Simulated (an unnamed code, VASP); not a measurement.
## SiRu: VASP beside the unnamed code

File INCAR:

```
SYSTEM = SiRu
  PREC = Accurate
  ENCUT = 500
  EDIFF = 1E-6
  ISMEAR = -1
  SIGMA = 0.05
  LREAL = .False.
  LASPH = .True.
  NELM = 120
  ALGO = Normal
  ISIF = 2
  LWAVE = .False.
  LCHARG = .False.
  GGA = PE
  NBANDS = 16
  GGA_COMPAT = .False.
```

The input KPOINTS:

```
regular mesh
0
Gamma
  9 9 9
  0 0 0
```

Contents of POSCAR:

```
SiRu
1.0
    2.8565946303      0.0000000000      0.0000000000
    0.0000000000      2.8565946303      0.0000000000
    0.0000000000      0.0000000000      2.8565946303
Ru Si
1 1
Direct
    0.0000000000      0.0000000000      0.0000000000
    0.5000000000      0.5000000000      0.5000000000
```

File input.yaml:

```yaml
crystal:
  lattice:
    - [2.8565946303, 0.0, 0.0]
    - [0.0, 2.8565946303, 0.0]
    - [0.0, 0.0, 2.8565946303]
  atoms:
    - { symbol: Ru, position: [0.0, 0.0, 0.0] }
    - { symbol: Si, position: [0.5, 0.5, 0.5] }
hamiltonian:
  xc: pbe
  pseudopotentials: { kind: paw, paw: { folder: soft_1 } }
kpoints:
  mp_grid: { grid: [9, 9, 9] }
scf:
  occupations: { method: fermi_dirac, width: 0.05 }
output:
  forces: true
  stress: true
  eigenvalues: true
```

Alike in both runs: task single point; functional PBE; k mesh 9 × 9 × 9; occupations fermi-dirac, width 0.05 eV; no spin polarisation.

|  | VASP | unnamed code |
| --- | --- | --- |
| version | VASP 6.6.1 | unnamed code |
| potentials or method | VASP PAW PBE potentials, release 64 (Ru_pv, Si) | unnamed-code PAW soft_1 |
| plane-wave cutoff (eV) | 500 | 420 |
| valence electrons in the cell | 18 | 20 |

```csv
,VASP,unnamed code,unnamed code less VASP
gap on the k mesh at the Fermi level (eV),none,none,-
pressure (GPa),25.9,25.8,-0.05
```

A gap of «none» marks a metal or a gap that the smearing closes. VASP's potentials hold 18 valence electrons a cell and the unnamed code's 20, so a difference there can come from the potentials and not from the codes.

How long it took:

- unnamed code: 0.75 s of wall time on 1 thread of an Intel Xeon at 2.3 GHz, started by `dft run input.yaml --threads 1 --pin off --max-ram 3584MiB --backend cpu --events-out ev --progress --plain --runs-dir out`.

Each run was timed once on a host shared with other jobs, which can slow it. A time includes anything else that the run computed. The unnamed code was a development build. These times show the scale of the cost.
